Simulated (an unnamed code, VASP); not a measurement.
Two plane-wave programs on NbTe

File INCAR:

```
SYSTEM = NbTe
PREC = Accurate ; ENCUT = 600
EDIFF = 1E-7 ; ISMEAR = -1
SIGMA = 0.05 ; LREAL = .False.
LASPH = .True. ; NELM = 60
ALGO = Normal ; ISIF = 3
LWAVE = .False. ; LCHARG = .False.
GGA = RP ; IVDW = 12
IBRION = 2 ; NSW = 60
EDIFFG = -0.01
```

KPOINTS

```
Automatic mesh
0
Gamma
  8 8 7
  0 0 0
```

File POSCAR:

```
NbTe
1.0
    3.7029743866      0.0000000000      0.0000000000
   -1.8514871933      3.2068698884      0.0000000000
    0.0000000000      0.0000000000      3.6942110000
Te Nb
1 1
Direct
    0.6666666667      0.3333333333      0.0000000000
    0.0000000000      0.0000000000      0.5000000000
```

File input.yaml:

```yaml
crystal:
  lattice:
    - [3.7029743866, 0.0, 0.0]
    - [-1.8514871933, 3.2068698884, 0.0]
    - [0.0, 0.0, 3.694211]
  atoms:
    - { symbol: Te, position: [0.6666666667, 0.3333333333, 0.0] }
    - { symbol: Nb, position: [0.0, 0.0, 0.5] }
hamiltonian:
  xc: rpbe
  pseudopotentials: { kind: paw }
  dispersion: d3bj
kpoints:
  mp_grid: { grid: [8, 8, 7] }
scf:
  occupations: { method: fermi_dirac, width: 0.05 }
output:
  forces: true
  stress: true
  eigenvalues: true
relax:
  f_tol: 0.01
  max_steps: 40
  cell: { stress_tol: 0.05 }
```

Alike in both runs: task relaxation of cell and atoms; functional RPBE; dispersion D3(BJ); k mesh 8 × 8 × 7; occupations fermi-dirac, width 0.05 eV; no spin polarisation.

|  | VASP | unnamed code |
| --- | --- | --- |
| version | VASP 6.6.1 | unnamed code |
| potentials or method | VASP PAW PBE potentials, release 64 (Te, Nb_sv) | unnamed-code PAW |
| plane-wave cutoff (eV) | 600 | 420 |
| valence electrons in the cell | 19 | 29 |

|  | VASP | unnamed code | unnamed code less VASP |
| --- | --- | --- | --- |
| gap on the k mesh at the Fermi level, each at its own relaxed structure (eV) | none | none | - |
| relaxed volume (Å³/atom) | 16.59 | 16.62 | +0.035 |
| relaxed cell length with the largest relative difference (Å) | 3.960 | 3.967 | +0.0069 |

VASP's potentials were made for PBE, not for RPBE. A gap of «none» marks a metal or a gap that the smearing closes. VASP's potentials hold 19 valence electrons a cell and the unnamed code's 29, so a difference there can come from the potentials and not from the codes.

Neither program's run includes spin-orbit coupling. Noted on VASP's run: the volume moved by over 15 %. Noted on the unnamed code's run: the volume moved by over 15 %; the plane-wave basis is chosen anew once the cell has moved, so the energies of steps on either side of that aren't comparable.

Run times:

|  | VASP | unnamed code |
| --- | --- | --- |
| wall time | not given | 13 s |
| run on | 1 core | 2 threads |
| processor | Intel Xeon Platinum 8488C (Sapphire Rapids) | Arm Neoverse V2 |
| launch command | `mpirun -np 1 vasp_std > vasp.out` | `dft run input.yaml --threads 2 --pin off --max-ram 5632MiB --backend cpu --events-out ev --progress --plain --runs-dir out` |

Each time is that of a single run on a shared host, so it is rough. The unnamed code's time covers its whole relaxation, of 9 steps. The unnamed code was a development build. These times show the scale of the cost.
